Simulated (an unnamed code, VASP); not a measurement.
## KMgF3: VASP beside the unnamed code

Contents of POSCAR:

```
KMgF3
1.0
    3.9802385405      0.0199011927      0.0000000000
    0.0199011927      3.9802385405      0.0000000000
    0.0000000000      0.0000000000      3.9802385405
K Mg F
1 1 3
Direct
    0.0000000000      0.0000000000      0.0000000000
    0.5000000000      0.5000000000      0.5000000000
    0.5000000000      0.5000000000      0.0000000000
    0.5000000000      0.0000000000      0.5000000000
    0.0000000000      0.5000000000      0.5000000000
```

File INCAR.step1:

```
PREC = Accurate
ENCUT = 520
EDIFF = 1E-5
ISMEAR = 0
SIGMA = 0.01
LREAL = F
LASPH = T
NELM = 80
ALGO = Normal
ISIF = 2
LWAVE = T
LCHARG = F
NBANDS = 24
GGA = PE
```

File INCAR.step2:

```
PREC = Accurate
ENCUT = 520
EDIFF = 1E-6
ISMEAR = 0
SIGMA = 0.01
LREAL = F
LASPH = T
NELM = 80
ALGO = Normal
ISIF = 2
LWAVE = F
LCHARG = F
GGA = PE
LHFCALC = T
HFSCREEN = 0.2079
PRECFOCK = Fast
NBANDS = 24
ISTART = 1
```

Contents of KPOINTS:

```
regular mesh
0
Gamma
  4 4 4
```

Input for the unnamed code:

```yaml
crystal:
  lattice:
    - [3.9802385405, 0.0199011927, 0.0]
    - [0.0199011927, 3.9802385405, 0.0]
    - [0.0, 0.0, 3.9802385405]
  atoms:
    - { symbol: K, position: [0.0, 0.0, 0.0] }
    - { symbol: Mg, position: [0.5, 0.5, 0.5] }
    - { symbol: F, position: [0.5, 0.5, 0.0] }
    - { symbol: F, position: [0.5, 0.0, 0.5] }
    - { symbol: F, position: [0.0, 0.5, 0.5] }
kpoints:
  mp_grid: { grid: [4, 4, 4] }
  band_path:
    path: [[0.0, 0.0, 0.0], [0.0, 0.5, 0.0], [0.5, 0.5, 0.0], [0.5, 0.5, 0.5]]
    npoints: 1
hamiltonian:
  xc: hse06
scf:
  occupations: { method: fixed }
  n_extra_bands: 5
output:
  forces: true
  stress: true
  eigenvalues: true
```

Change from the starting cell: shear_xy strain +1.0%.

Alike in both runs: task single point; functional HSE06; k mesh 4 × 4 × 4; no spin polarisation.

|  | VASP | unnamed code |
| --- | --- | --- |
| version | VASP 6.6.1 | unnamed code |
| potentials or method | VASP PAW PBE potentials, release 64 (K_sv, Mg, F) | plane waves, PAW |
| plane-wave cutoff (eV) | 520 | 420 |
| occupations | gaussian, width 0.01 eV | fixed |
| valence electrons in the cell | 32 | 40 |

```tsv
	VASP	unnamed code	unnamed code less VASP
gap on the k mesh at the Fermi level (eV)	9.56	9.61	+0.043
pressure (GPa)	1.3	1.4	+0.14
traceless stress, the component that is largest in VASP (GPa)	-0.50	-0.50	+0.007
```

VASP's potentials hold 32 valence electrons a cell and the unnamed code's 40, so a difference there can come from the potentials and not from the codes. The unnamed code's warnings: stress exchange threshold loose, stress scf threshold loose.

Cost of the runs:

|  | VASP | unnamed code |
| --- | --- | --- |
| wall time | not given | 37 s |
| run on | 1 core | 2 threads |
| processor | AMD EPYC 9R14 (Zen 4) | not recorded |
| launch command | `mpirun -np 1 vasp_std > vasp.out` | `dft run input.yaml --threads 2 --pin off --max-ram 2211MiB --backend cpu --events-out ev --progress --plain --runs-dir out` |

Each time is that of a single run on a host shared with other jobs, which can slow it. A time includes anything else that the run computed. The unnamed code was a development build.
